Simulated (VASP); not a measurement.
# Br (P6_3/mmc) in VASP: single point with r2SCAN

Aim: the single point of Br with r2SCAN.

Program: VASP 6.6.1. These are calculated values, not measurements. Logs are shortened: lines on timing, memory, paths and dates and some standing lists are left out, and cuts for length are marked.

## Step 1: The cell of the first run

Symmetry: P6_3/mmc, No. 194, hexagonal system. Conventional cell: a = 3.587 Å, b = 3.587 Å, c = 5.615 Å, α = 90.00°, β = 90.00°, γ = 120.00°. Within 4.6 Å of Br (site symmetry -6m2) lie 12 Br at 3.49 to 3.59 Å.

## Step 2: Single point, r2SCAN

The input, POSCAR:

```
Br
1.0
    1.7937440000      3.1068520000      0.0000000000
   -1.7937440000      3.1068520000      0.0000000000
    0.0000000000      0.0000000000      5.6151500000
Br
2
Direct
    0.3333300000      0.3333400000      0.2500000000
    0.6666600000      0.6666700000      0.7500000000
```

The input, INCAR.step1:

```
SYSTEM = Br
PREC     = Accurate       ! precision mode
ENCUT    = 550            ! plane-wave cutoff, eV
ISMEAR   = -1             ! smearing method
SIGMA    = 0.1            ! smearing width, eV
LREAL    = .FALSE.        ! projectors in reciprocal space
LASPH    = .TRUE.         ! aspherical terms in the spheres
NELM     = 120            ! most SCF steps
NBANDS   = 14             ! bands
GGA      = PE             ! functional
ALGO     = Normal         ! electronic algorithm
EDIFF    = 1E-5           ! SCF threshold, eV
LWAVE    = .TRUE.         ! write WAVECAR
LCHARG   = .FALSE.        ! write CHGCAR
GGA_COMPAT= .FALSE.
```

The input, INCAR.step2:

```
SYSTEM = Br
PREC     = Accurate       ! precision mode
ENCUT    = 550            ! plane-wave cutoff, eV
EDIFF    = 1E-6           ! SCF threshold, eV
ISMEAR   = -1             ! smearing method
SIGMA    = 0.1            ! smearing width, eV
LREAL    = .FALSE.        ! projectors in reciprocal space
LASPH    = .TRUE.         ! aspherical terms in the spheres
NELM     = 120            ! most SCF steps
ALGO     = Normal         ! electronic algorithm
ISIF     = 2              ! what is computed and relaxed
LWAVE    = .FALSE.        ! write WAVECAR
LCHARG   = .FALSE.        ! write CHGCAR
METAGGA  = R2SCAN         ! meta-GGA
LMIXTAU  = .TRUE.       
NBANDS   = 14             ! bands
ISTART   = 1            
GGA_COMPAT= .FALSE.
```

The input, KPOINTS:

```
regular mesh
0
G
  11 11 6
  0 0 0
```

Potentials or basis: VASP PAW PBE potentials, release 64 (Br).

The run is started by

```console
$ cat potpaw_PBE.64/Br/POTCAR > POTCAR
$ cp INCAR.step1 INCAR
$ mpirun -np 1 vasp_std > vasp.out
$ cp INCAR.step2 INCAR
$ mpirun -np 1 vasp_std > vasp.out
```

OUTCAR:

```text
SYSTEM = Br
   PREC = Accurate
   ENCUT = 550
   EDIFF = 1E-6
   ISMEAR = -1
   LREAL = .FALSE.
   LASPH = .TRUE.
   NELM = 120
   ISIF = 2
   METAGGA = R2SCAN
   ISTART = 1

 ion  position               nearest neighbor table
   1  0.333  0.333  0.250-
   2  0.667  0.667  0.750-

  LATTYP: Found a hexagonal cell.
 ALAT       =     3.5874847578
 C/A-ratio  =     1.5652052564

  Lattice vectors:

 A1 = (   1.7937440000,  -3.1068520000,   0.0000000000)
 A2 = (   1.7937440000,   3.1068520000,   0.0000000000)
 A3 = (   0.0000000000,   0.0000000000,   5.6151500000)

Analysis of symmetry for initial positions (statically):
=====================================================================
 Subroutine PRICEL returns:
 Original cell was already a primitive cell.

 Routine SETGRP: Setting up the symmetry group for a
 hexagonal supercell.

 Subroutine GETGRP returns: Found  8 space group operations
 (whereof  2 operations were pure point group operations)
 out of a pool of 24 trial point group operations.

The static configuration has the point symmetry C_2 .
 The point group associated with its full space group is D_2h.

Analysis of symmetry for dynamics (positions and initial velocities):
=====================================================================
 Subroutine PRICEL returns:
 Original cell was already a primitive cell.

 Routine SETGRP: Setting up the symmetry group for a
 hexagonal supercell.

 Subroutine GETGRP returns: Found  8 space group operations
 (whereof  2 operations were pure point group operations)
 out of a pool of 24 trial point group operations.

The dynamic configuration has the point symmetry C_2 .
 The point group associated with its full space group is D_2h.

 Subroutine INISYM returns: Found  8 space group operations
 (whereof  2 operations are pure point group operations),
 and found     1 'primitive' translations

----------------------------------------------------------------------------------------

                                     Primitive cell

  volume of cell :      62.5853

  direct lattice vectors                    reciprocal lattice vectors
     1.793744000  3.106852000  0.000000000     0.278746577  0.160934605  0.000000000
    -1.793744000  3.106852000  0.000000000    -0.278746577  0.160934605  0.000000000
     0.000000000  0.000000000  5.615150000     0.000000000  0.000000000  0.178089633

  length of vectors
     3.587484758  3.587484758  5.615150000     0.321868919  0.321868919  0.178089633

  position of ions in fractional coordinates (direct lattice)
     0.333330000  0.333340000  0.250000000
     0.666660000  0.666670000  0.750000000

  ion indices of the primitive-cell ions
   primitive index   ion index
                 1           1
                 2           2

----------------------------------------------------------------------------------------

 KPOINTS: regular mesh

Automatic generation of k-mesh.
 Grid dimensions read from file:
 generate k-points for:   11   11    6

 Generating k-lattice:

  Cartesian coordinates                     Fractional coordinates (reciprocal lattice)
     0.025340598  0.014630419  0.000000000     0.090909091  0.000000000  0.000000000
    -0.025340598  0.014630419  0.000000000     0.000000000  0.090909091  0.000000000
     0.000000000  0.000000000  0.029681605     0.000000000  0.000000000  0.166666667

  Length of vectors
     0.029260811  0.029260811  0.029681605

  Shift w.r.t. Gamma in fractional coordinates (k-lattice)
     0.000000000  0.000000000  0.000000000

 Subroutine IBZKPT returns following result:
 ===========================================

 Found    144 irreducible k-points:

 Following reciprocal coordinates:
            Coordinates               Weight
  0.000000  0.000000  0.000000      1.000000
  0.090909 -0.000000  0.000000      4.000000
  0.090909  0.090909  0.000000      2.000000
  0.181818  0.000000  0.000000      4.000000
  0.181818  0.181818  0.000000      2.000000
  0.272727  0.000000  0.000000      4.000000
[... 16 lines left out ...]
 -0.454545  0.090909  0.000000      4.000000
  0.454545 -0.454545  0.000000      2.000000
 [... further k-points ...]
   k-points           NKPTS =    144   k-points in BZ     NKDIM =    144   number of bands    NBANDS=     14
   number of dos      NEDOS =    301   number of ions     NIONS =      2
   total plane-waves  NPLWV =  37632
   dimension x,y,z NGX =    28 NGY =   28 NGZ =   48
   dimension x,y,z NGXF=    56 NGYF=   56 NGZF=   96
   ions per type =               2
   NGX,Y,Z   is equivalent  to a cutoff of  12.98, 12.98, 14.21 a.u.
   NGXF,Y,Z  is equivalent  to a cutoff of  25.95, 25.95, 28.42 a.u.
 SYSTEM =  Br
   PREC   = accura    normal or accurate (medium, high low for compatibility)
   ISTART =      1    job   : 0-new  1-cont  2-samecut
   ICHARG =      0    charge: 1-file 2-atom 10-const
   ISPIN  =      1    spin polarized calculation?
   LNONCOLLINEAR =      F non collinear calculations
   LSORBIT =      F    spin-orbit coupling
   LASPH  =      T    aspherical Exc in radial PAW
   ENCUT  =  550.0 eV  40.42 Ry    6.36 a.u.   6.86  6.86 10.74*2*pi/ulx,y,z
   NELM   =    120;   NELMIN=  2; NELMDL=  0     # of ELM steps
   EDIFF  = 0.1E-05   stopping-criterion for ELM
   LREAL  =      F    real-space projection
   EDIFFG = 0.1E-04   stopping-criterion for IOM
   NSW    =      0    number of steps for IOM
   IBRION =     -1    ionic relax: 0-MD 1-quasi-New 2-CG
   NFREE  =      0    steps in history (QN), initial steepest desc. (CG)
   ISIF   =      2    stress and relaxation
   ISYM   =      2    0-nonsym 1-usesym 2-fastsym
   POTIM  = 0.5000    time-step for ionic-motion
   TEBEG  =    0.0;   TEEND  =   0.0 temperature during run
   PSTRESS=    0.0 pullay stress
   NELECT =      14.0000    total number of electrons
   NUPDOWN=      -1.0000    fix difference up-down
   EMIN   =  10.00;   EMAX   =-10.00  energy-range for DOS
   EFERMI =   0.00;   METHOD = LEGACY
   ISMEAR =    -1;   SIGMA  =   0.10  broadening in eV -4-tet -1-fermi 0-gaus
   EFERMI_NEDOS =   21; number of points for ismear=-14 and -15
   IALGO  =     38    algorithm
   IMIX   =      4    mixing-type and parameters
     AMIX     =   0.40;   BMIX     =  1.00
     AMIX_MAG =   1.60;   BMIX_MAG =  1.00
  volume/ion in A,a.u.               =      31.29       211.17
  Fermi-wavevector in a.u.,A,eV,Ry     =   0.993787  1.877985 13.437290  0.987613
  Thomas-Fermi vector in A             =   2.125693
   LORBIT       =      0    0 simple, 1 ext, 2 COOP (PROOUT), +10 PAW based schemes
   METAGGA = R2SCAN    functional components
   LHFCALC =     F    Hartree Fock is set to
   AEXX    =    0.0000 exact exchange contribution
   IVDW    =     0    specifies the selected vdW correction
   LEPSILON=     F    determine dielectric tensor
   LRPA    =     F    only Hartree local field effects (RPA)
 non-spin polarized calculation
  energy-cutoff  :      550.00
  volume of cell :       62.59
 maximum number of plane-waves:      1848
   NGX = 13   NGY = 13   NGZ = 21

 number of electron      14.0000001 magnetization

 Free energy of the ion-electron system (eV)
  ---------------------------------------------------
  ext. energy  EPLUGINS =         0.00000000
  ---------------------------------------------------
  free energy    TOTEN  =       -25.02491798 eV

  energy without entropy =      -24.85816965  energy(sigma->0) =      -24.94154381

 E-fermi :  -0.4941     XC(G=0):  -8.9100

 val. band max:       -0.5024492446   @ k =   0.1818   0.2727   0.3333
 cond. band min:      -0.4939554582   @ k =   0.4545  -0.4545   0.3333
 fundamental gap:      0.0084937864
 Fermi energy:        -0.4941111489

 k-point     1 :       0.0000    0.0000    0.0000
  band No.  band energies     occupation
      1     -15.3837      2.00000
      2     -14.3399      2.00000
      3      -3.9978      2.00000
      4      -0.5254      1.15512
      5      -0.5254      1.15503
      6       0.0478      0.00883
      7       0.0478      0.00882
      8       0.2719      0.00094
      9       7.5827      0.00000
     10       8.4041      0.00000
     11      12.3482      0.00000
     12      12.3482      0.00000
     13      13.0142      0.00000
     14      13.6437      0.00000

 k-point     2 :       0.0909   -0.0000    0.0000
  band No.  band energies     occupation
      1     -15.3300      2.00000
      2     -14.3155      2.00000
      3      -3.9134      2.00000
      4      -0.8393      1.93856
      5      -0.6240      1.57134
      6      -0.2539      0.16604
      7       0.0314      0.01039
      8       0.2198      0.00159
      9       7.9797      0.00000
     10       8.7664      0.00000
     11      11.6179      0.00000
     12      12.6288      0.00000
     13      13.2396      0.00000
     14      13.3925      0.00000

 k-point     3 :       0.0909    0.0909    0.0000
  band No.  band energies     occupation
      1     -15.3300      2.00000
      2     -14.3155      2.00000
      3      -3.9134      2.00000
      4      -0.8393      1.93857
      5      -0.6240      1.57131
      6      -0.2539      0.16602
      7       0.0314      0.01039
      8       0.2198      0.00159
      9       7.9797      0.00000
     10       8.7664      0.00000
     11      11.6179      0.00000
     12      12.6288      0.00000
     13      13.2396      0.00000
     14      13.3926      0.00000
[... 324 lines left out ...]
 k-point    23 :      -0.4545    0.0909    0.0000
  band No.  band energies     occupation
      1     -14.4753      2.00000
      2     -14.1544      2.00000
      3      -3.5259      2.00000
      4      -2.7011      2.00000
      5      -2.2671      2.00000
      6      -1.6374      1.99998
      7      -1.0787      1.99423
      8      -0.5321      1.18783
      9       8.3762      0.00000
     10       8.7641      0.00000
     11       9.9618      0.00000
     12      12.0209      0.00000
     13      13.4230      0.00000
     14      13.8145      0.00000

 k-point    24 :       0.4545   -0.4545    0.0000
  band No.  band energies     occupation
      1     -14.4753      2.00000
      2     -14.1545      2.00000
      3      -3.5259      2.00000
      4      -2.7011      2.00000
      5      -2.2671      2.00000
      6      -1.6374      1.99998
      7      -1.0788      1.99424
      8      -0.5321      1.18786
      9       8.3762      0.00000
     10       8.7642      0.00000
     11       9.9618      0.00000
     12      12.0210      0.00000
     13      13.4230      0.00000
     14      13.8144      0.00000

 [... further k-points ...]

------------------------ aborting loop because EDIFF is reached ----------------------------------------

  FORCE on cell =-STRESS in cart. coord.  units (eV):
  Direction    XX          YY          ZZ          XY          YZ          ZX
  --------------------------------------------------------------------------------------
  -------------------------------------------------------------------------------------
  Total       -0.9339755     -0.9340134     -1.8867946     -0.0000000      0.0000000      0.0000000
  in kB      -23.9096765    -23.9106462    -48.3017453     -0.0000000      0.0000000      0.0000000
  external PRESSURE =     -32.0406893 kB  Pullay stress =       0.0000000 kB

 VOLUME and BASIS-vectors are now :
 -----------------------------------------------------------------------------
  energy-cutoff  :      550.00
  volume of cell :       62.59
      direct lattice vectors                 reciprocal lattice vectors
     1.793744000  3.106852000  0.000000000     0.278746577  0.160934605  0.000000000
    -1.793744000  3.106852000  0.000000000    -0.278746577  0.160934605  0.000000000
     0.000000000  0.000000000  5.615150000     0.000000000  0.000000000  0.178089633

 POSITION                                       TOTAL-FORCE (eV/Angst)
 -----------------------------------------------------------------------------------
     -0.00002      2.07125      1.40379         0.000000      0.000011      0.000000
     -0.00002      4.14246      4.21136         0.000000     -0.000011     -0.000000
 -----------------------------------------------------------------------------------
    total drift:                               -0.000000      0.000000     -0.000000

  FREE ENERGIE OF THE ION-ELECTRON SYSTEM (eV)
  ---------------------------------------------------
  free  energy   TOTEN  =       -25.0249179781 eV

  energy  without entropy=      -24.8581696478  energy(sigma->0) =      -24.94154381
```

Wall time 6 min (1 thread of Intel Xeon (Emerald Rapids), shared host); peak memory 0.27 GiB.

What came out:

- Free energy: -25.0249 eV
- Pressure: -3.2 GPa
- Band gap on the k mesh: zero (bands 7 and 8 overlap by 1.47 eV)

Caveat: the cell stands under tension; the PAW data sets were made with another functional, which shifts forces and pressure a little.
